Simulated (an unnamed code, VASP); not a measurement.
**InSe2: VASP beside the unnamed code**

File INCAR:

```
SYSTEM = InSe2
PREC = Accurate
ENCUT = 520
EDIFF = 1E-6
ISMEAR = 0
SIGMA = 0.15
LREAL = .False.
LASPH = .True.
NELM = 60
ALGO = Normal
ISIF = 2
LWAVE = .False.
LCHARG = .False.
GGA = PS
NBANDS = 34
```

Contents of KPOINTS:

```
regular mesh
0
Gamma
  12 12 6
  0 0 0
```

Contents of POSCAR:

```
InSe2
1.0
    3.8327851421      0.0000000000      0.0000000000
    0.0000000000      3.8327851421      0.0000000000
    0.0000000000      0.0000000000      9.3405132186
In Se
2 4
Direct
    0.0000000000      0.5000000000      0.7318800016
    0.5000000000      0.0000000000      0.3216502476
    0.0000000000      0.5000000000      0.3669879169
    0.5000000000      0.0000000000      0.6330120831
    0.0000000000      0.0000000000      0.0000000000
    0.5000000000      0.5000000000      0.0000000000
```

Input for the unnamed code:

```yaml
crystal:
  lattice:
    - [3.8327851421, 0.0, 0.0]
    - [0.0, 3.8327851421, 0.0]
    - [0.0, 0.0, 9.3405132186]
  atoms:
    - { symbol: In, position: [0.0, 0.5, 0.7318800016] }
    - { symbol: In, position: [0.5, 0.0, 0.3216502476] }
    - { symbol: Se, position: [0.0, 0.5, 0.3669879169] }
    - { symbol: Se, position: [0.5, 0.0, 0.6330120831] }
    - { symbol: Se, position: [0.0, 0.0, 0.0] }
    - { symbol: Se, position: [0.5, 0.5, 0.0] }
basis:
  ecutwfc: 420
kpoints:
  mp_grid: { grid: [12, 12, 6] }
hamiltonian:
  xc: pbesol
scf:
  occupations: { method: gaussian, width: 0.15 }
output:
  forces: true
  stress: true
  eigenvalues: true
```

Change from the starting cell: all In atoms moved -0.250 Å, as atom 1 towards its neighbour atom 3 (Se) at 3.158 Å.

Alike in both runs: task single point; functional PBEsol; k mesh 12 × 12 × 6; occupations gaussian, width 0.15 eV; no spin polarisation.

```csv
,VASP,unnamed code
version,VASP 6.6.1,unnamed code
potentials or method,"VASP PAW PBE potentials, release 64 (In_d, Se)","scalar-relativistic, plane waves, PAW"
plane-wave cutoff (eV),520,420
valence electrons in the cell,50,90
```

VASP gave:

* gap on the k mesh at the Fermi level (eV): none
* pressure (GPa): 0.4
* traceless stress, the component that is largest in VASP (GPa): 0.33
* rms of the force components (eV/Å): 0.109

Question: What did the unnamed code give for the same quantities?

Answer: gap on the k mesh at the Fermi level (eV): none; pressure (GPa): 0.3; traceless stress, the component that is largest in VASP (GPa): 0.38; rms of the force components (eV/Å): 0.109.

VASP's potentials were made for PBE, not for PBEsol. Atom by atom the forces differ by 0.001 eV/Å (rms over components). A gap of «none» marks a metal or a gap that the smearing closes. With one functional, cell and mesh, what is left measures potentials, basis and numerics. VASP's potentials hold 50 valence electrons a cell and the unnamed code's 90, so a difference there can come from the potentials and not from the codes.

Run times:

|  | VASP | unnamed code |
| --- | --- | --- |
| wall time | not given | 89 s |
| run on | 1 core | 1 thread |
| processor | Intel Xeon 8259CL | Arm Neoverse V1 |
| launch command | `mpirun -np 1 vasp_std > vasp.out` | `dft run input.yaml --threads 1 --pin off --max-ram 2560MiB --backend cpu --events-out ev --progress --plain --runs-dir out` |

Each run was timed once on a shared host, so it is rough. A time includes anything else that the run computed. The unnamed code was a development build.
